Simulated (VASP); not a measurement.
## Zr2N: relaxation of cell and atoms with PBEsol

Crystal: Zr2N.

```
Zr N
1.0
     5.41300    0.00000    0.00000
     0.00000    5.41300    0.00000
     0.00000    0.00000    3.30779
Zr N
4 2
Direct
  0.32598 0.33029 0.98618
  0.75087 0.71600 0.00777
  0.73601 0.20455 0.50319
  0.17065 0.76851 0.51766
  0.99715 0.02617 0.00072
  0.49146 0.50788 0.53023
```

```
Program                : VASP 6.6.1
Task                   : relaxation of cell and atoms
Functional             : PBEsol
Potentials or basis    : VASP PAW PBE potentials, release 64 (Zr_sv, N)
Cutoff                 : 600 eV
k mesh                 : 4 × 4 × 6
Occupations            : gaussian, width 0.1 eV
Spin                   : no spin polarisation
Dipole correction      : no
Further INCAR settings : ALGO = Normal; EDIFF = 1e-06; IBRION = 2; EDIFFG = -0.005; NSW = 100; ISIF = 3
```

```json
{
 "Relaxed volume": "15.74 Å³/atom",
 "Relaxed cell": "a = 5.370 Å, b = 5.373 Å, c = 3.273 Å, α = 90.00°, β = 90.00°, γ = 90.00°",
 "Space group after relaxing (to 0.1 Å)": "P4_2/mnm (No. 136)",
 "Energy gained by relaxing": "405.9 meV/atom",
 "Ionic steps": "57",
 "Pressure after relaxing": "0.0 GPa",
 "Largest force after relaxing": "0.004 eV/Å",
 "Band gap on the k mesh": "zero (bands 29 and 30 overlap by 2.58 eV)"
}
```

Forces in eV/Å, atoms in the order of the input:
```
Zr   0.000 -0.002 -0.002
Zr   0.000  0.002  0.003
Zr   0.002  0.001  0.001
Zr  -0.001  0.000 -0.002
N    0.000  0.000 -0.001
N    0.000  0.000  0.001
```

Step by step:
```csv
step,energy change (eV),largest force (eV/Å),pressure (GPa),volume (Å³)
1,0.0000,5.3484,3.50,96.92
3,-1.8622,1.2806,-11.39,101.57
5,-2.2689,1.2717,1.05,94.22
7,-2.4198,0.3143,0.41,94.27
9,-2.4309,0.0850,-0.68,94.76
11,-2.4324,0.0729,0.16,94.34
13,-2.4330,0.0426,0.00,94.41
15,-2.4335,0.0396,-0.07,94.45
17,-2.4339,0.0341,0.13,94.35
19,-2.4341,0.0294,0.45,94.21
21,-2.4345,0.0308,0.36,94.25
23,-2.4349,0.0306,0.15,94.37
25,-2.4351,0.0195,-0.16,94.50
27,-2.4351,0.0133,0.01,94.42
29,-2.4351,0.0133,-0.02,94.45
31,-2.4351,0.0132,0.00,94.43
33,-2.4352,0.0071,0.02,94.42
35,-2.4352,0.0065,0.01,94.43
37,-2.4352,0.0086,-0.06,94.45
39,-2.4352,0.0079,-0.04,94.44
41,-2.4352,0.0150,-0.01,94.43
43,-2.4352,0.0087,0.04,94.40
45,-2.4352,0.0089,0.10,94.39
47,-2.4352,0.0082,0.06,94.40
49,-2.4352,0.0148,-0.09,94.49
51,-2.4352,0.0094,-0.04,94.44
53,-2.4352,0.0088,-0.04,94.44
55,-2.4352,0.0087,-0.01,94.43
57,-2.4352,0.0035,-0.01,94.43
```

Final structure:
```yaml
crystal:
  lattice:
    - [5.37035, -0.00001, 0.00012]
    - [-0.00006, 5.37314, 0.00024]
    - [-0.00016, -0.00016, 3.27255]
  atoms:
    - { symbol: Zr, position: [0.29077, 0.30487, 0.00767] }
    - { symbol: Zr, position: [0.69994, 0.71293, 0.00755] }
    - { symbol: Zr, position: [0.79076, 0.21293, 0.50760] }
    - { symbol: Zr, position: [0.19994, 0.80486, 0.50768] }
    - { symbol: N, position: [0.99536, 0.00890, 0.00765] }
    - { symbol: N, position: [0.49535, 0.50890, 0.50760] }
```

Levels at points of the mesh, in eV from the Fermi level:
```csv
k point,band 25,band 26,band 27,band 28,band 29,band 30,band 31,band 32,band 33,band 34
"(0.00, 0.00, 0.00)",-3.21,-1.95,0.42,0.60,0.81,1.09,1.10,1.37,1.46,1.46
"(0.50, 0.00, 0.00)",-1.95,-1.95,-0.93,-0.93,1.51,1.51,1.58,1.58,1.80,1.80
"(0.00, 0.50, 0.00)",-1.95,-1.95,-0.93,-0.93,1.51,1.51,1.59,1.59,1.81,1.81
"(0.50, 0.50, 0.00)",-1.42,-1.42,-1.05,-1.05,0.98,0.98,1.39,1.40,1.71,1.71
"(0.00, 0.00, 0.50)",-1.09,-1.09,-1.08,-1.08,-1.07,-1.07,1.99,1.99,3.17,3.17
"(0.50, 0.00, 0.50)",-1.76,-1.76,-0.81,-0.81,-0.70,-0.70,1.58,1.58,3.44,3.44
"(0.00, 0.50, 0.50)",-1.78,-1.77,-0.81,-0.81,-0.70,-0.70,1.60,1.60,3.46,3.47
"(0.50, 0.50, 0.50)",-1.49,-1.49,-0.89,-0.89,-0.17,-0.17,1.26,1.26,2.76,2.76
```

Wall time 37 min on 1 thread of Intel(R) Xeon(R) 6975P-C (Granite Rapids) (shared host), peak memory 0.36 GiB.

Caveat: the PAW data sets were made with another functional, which shifts forces and pressure a little.
